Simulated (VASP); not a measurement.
The system is Er4Br.

```
CELL_PARAMETERS angstrom
-2.40577 2.40577 6.40506
2.40577 -2.40577 6.40506
2.40577 2.40577 -6.40506
ATOMIC_POSITIONS crystal
Er 0.61203 0.61203 0.00000
Er 0.75000 0.25000 0.50000
Er 0.25000 0.75000 0.50000
Er 0.38797 0.38797 0.00000
Br 0.00000 0.00000 0.00000
```

The cell was generated, and may not be a known phase.

| Item | Value |
| --- | --- |
| Program | VASP 6.6.1 |
| Task | relaxation of cell and atoms |
| Functional | PBE |
| Potentials or basis | VASP PAW PBE potentials, release 64 (Er_3, Br), 4f in core |
| Cutoff | 500 eV |
| k mesh | 5 × 5 × 5 |
| Occupations | gaussian, width 0.2 eV |
| Spin | no spin polarisation |

At the start: pressure 7.2 GPa; volume 29.66 Å³/atom.

How do energy, volume and symmetry change on relaxing?

Over 12 steps the energy falls by 766.1 meV/atom and the volume is 32.69 Å³/atom (+10.2 %); space group I4/mmm (No. 139, to 0.1 Å) before and after.

The path:
| step | energy change (eV) | largest force (eV/Å) | pressure (GPa) | volume (Å³) |
| --- | --- | --- | --- | --- |
| 1 | 0.0000 | 1.5645 | 7.19 | 148.28 |
| 2 | -1.4332 | 0.7924 | 0.96 | 178.32 |
| 3 | -1.7159 | 0.0702 | -2.30 | 204.35 |
| 4 | -2.5876 | 0.2874 | -3.20 | 201.60 |
| 5 | -2.8046 | 0.8235 | -2.48 | 178.92 |
| 6 | -3.2410 | 0.6574 | -4.04 | 195.00 |
| 7 | -3.7925 | 0.2547 | 0.97 | 157.08 |
| 8 | -3.8084 | 0.3158 | 0.02 | 161.52 |
| 9 | -3.8083 | 0.3238 | -0.11 | 162.16 |
| 10 | -3.8196 | 0.2100 | 0.00 | 162.32 |
| 11 | -3.8234 | 0.0933 | 0.11 | 162.47 |
| 12 | -3.8304 | 0.0518 | -0.01 | 163.45 |

Final structure:
```xyz
5
Lattice="-2.0964 2.0964 9.2979 2.0964 -2.0964 9.2979 2.0964 2.0964 -9.2979" Properties=species:S:1:pos:R:3 pbc="T T T"
Er    0.0000    0.0000   11.1908
Er    0.0000    2.0964    4.6489
Er    2.0964    0.0000    4.6489
Er    0.0000    0.0000    7.4049
Br    0.0000    0.0000    0.0000
```

Caveat: the highest band is partly filled, so the run has too few bands; a cell axis changed by over 15 % at a fixed basis, so the end point is rough; the run has no spin polarisation; the relaxation stopped at a loose force limit of 0.08 eV/Å, so its end isn't a converged minimum.

Timing: the PBE cell relaxation behind this (5 atoms in its input) took 59 min of wall time on one MPI rank of Intel Xeon Platinum 8259CL (Skylake/Cascade Lake). Launch command: `mpirun -np 1 vasp_std > vasp.out`. The host was shared, so the time is rough.
